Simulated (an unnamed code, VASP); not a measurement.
## CoO: VASP beside the unnamed code

File INCAR:

```
SYSTEM = CoO
  PREC = Accurate
  ENCUT = 1340
  EDIFF = 1E-6
  ISMEAR = -1
  SIGMA = 0.05
  LREAL = .False.
  LASPH = .True.
  NELM = 200
  ALGO = Normal
  ISIF = 2
  LWAVE = .False.
  LCHARG = .False.
  ISPIN = 2
  MAGMOM = 2 0
  LORBIT = 11
  LMAXMIX = 4
  GGA = PS
  NBANDS = 22
  GGA_COMPAT = .False.
```

KPOINTS

```
Automatic mesh
0
Gamma
  10 10 10
  0 0 0
```

File POSCAR:

```
CoO
1.0
    1.5914663644      0.9188335339      2.5492457344
   -1.5914663644      0.9188335339      2.5492457344
    0.0000000000     -1.8376670678      2.5492457344
Co O
1 1
Direct
    0.9989783200      0.9989783200      0.9989783200
    0.7510210300      0.7510210300      0.7510210300
```

Contents of input.yaml:

```yaml
crystal:
  lattice:
    - [1.5914663644, 0.9188335339, 2.5492457344]
    - [-1.5914663644, 0.9188335339, 2.5492457344]
    - [0.0, -1.8376670678, 2.5492457344]
  atoms:
    - { symbol: Co, position: [0.99897832, 0.99897832, 0.99897832], spin: 2.0 }
    - { symbol: O, position: [0.75102103, 0.75102103, 0.75102103] }
hamiltonian:
  xc: pbesol
  pseudopotentials: { kind: paw }
magnetization:
  spin_polarized: true
kpoints:
  mp_grid: { grid: [10, 10, 10] }
scf:
  occupations: { method: fermi_dirac, width: 0.05 }
output:
  forces: true
  stress: true
  eigenvalues: true
  write_density: true
  write_potential: true
  elf: true
  volumetric_format: npy
```

Alike in both runs: task single point; functional PBEsol; k mesh 10 × 10 × 10; occupations fermi-dirac, width 0.05 eV; collinear spin.

```csv
,VASP,unnamed code
version,VASP 6.6.1,unnamed code
potentials or method,"VASP PAW PBE potentials, release 64 (Co_sv, O_h)",unnamed-code PAW
plane-wave cutoff (eV),1340,420
valence electrons in the cell,23,23
```

The unnamed code gave:

```
gap on the k mesh at the Fermi level (eV)                     : none
pressure (GPa)                                                : -5.9
traceless stress, the component that is largest in VASP (GPa) : 3.48
rms of the force components (eV/Å)                            : 0.134
net moment per atom (μB)                                      : 1.35
size of the moment on the site where the two differ most (μB) : 2.15
```

What did VASP give for the same quantities?

gap on the k mesh at the Fermi level (eV): none; pressure (GPa): -6.5; traceless stress, the component that is largest in VASP (GPa): 3.45; rms of the force components (eV/Å): 0.133; net moment per atom (μB): 1.34; size of the moment on the site where the two differ most (μB): 2.26.

VASP's potentials were made for PBE, not for PBEsol. Site moments also hang on the region over which each program counts them. Atom by atom the forces differ by 0.001 eV/Å (rms over components). A gap of «none» marks a metal or a gap that the smearing closes.

Cost of the runs:

|  | VASP | unnamed code |
| --- | --- | --- |
| wall time | not given | 9.5 s |
| run on | 1 core | 1 thread |
| processor | Intel Xeon Platinum 8488C (Sapphire Rapids) | Intel Xeon at 2.3 GHz |
| launch command | `mpirun -np 1 vasp_std > vasp.out` | `dft run input.yaml --threads 1 --pin off --max-ram 3584MiB --backend cpu --events-out ev --progress --plain --runs-dir out` |

Each run was timed once on a host shared with other jobs, which can slow it. A run may also have computed things that aren't shown. The unnamed code was a development build. These times show the scale of the cost.
